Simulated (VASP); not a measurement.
**Li: single point with LDA**

The system is Li.

```xyz
1
Lattice="0.0000 2.3445 2.3445 2.3445 0.0000 2.3445 2.3445 2.3445 0.0000" Properties=species:S:1:pos:R:3 pbc="T T T"
Li    0.0000    0.0000    0.0000
```

This isn't the form of Li at room conditions, which is bcc.

- Program: VASP 6.6.1
- Task: single point
- Functional: LDA
- Potentials or basis: VASP PAW LDA potentials, release 64 (Li_sv)
- Cutoff: 750 eV
- k mesh: 11 × 11 × 11
- Occupations: fermi-dirac, width 0.05 eV
- Spin: no spin polarisation
- Dipole correction: no
- Further INCAR settings: ALGO = Normal; EDIFF = 1e-06; NBANDS = 8

| Property | Result |
| --- | --- |
| Pressure | -2.8 GPa |
| Band gap on the k mesh | zero (an odd number of electrons rules out a gap without spin polarisation) |

Levels at points of the mesh, in eV from the Fermi level:
```
           k point  band 1  band 2  band 3  band 4  band 5
(0.00, 0.00, 0.00)  -46.10   -3.24   11.84   11.84   11.84
```

Run time: 12 s on 1 thread of AMD EPYC 7R13 Processor (Zen 3) (shared host), peak memory 0.11 GiB.
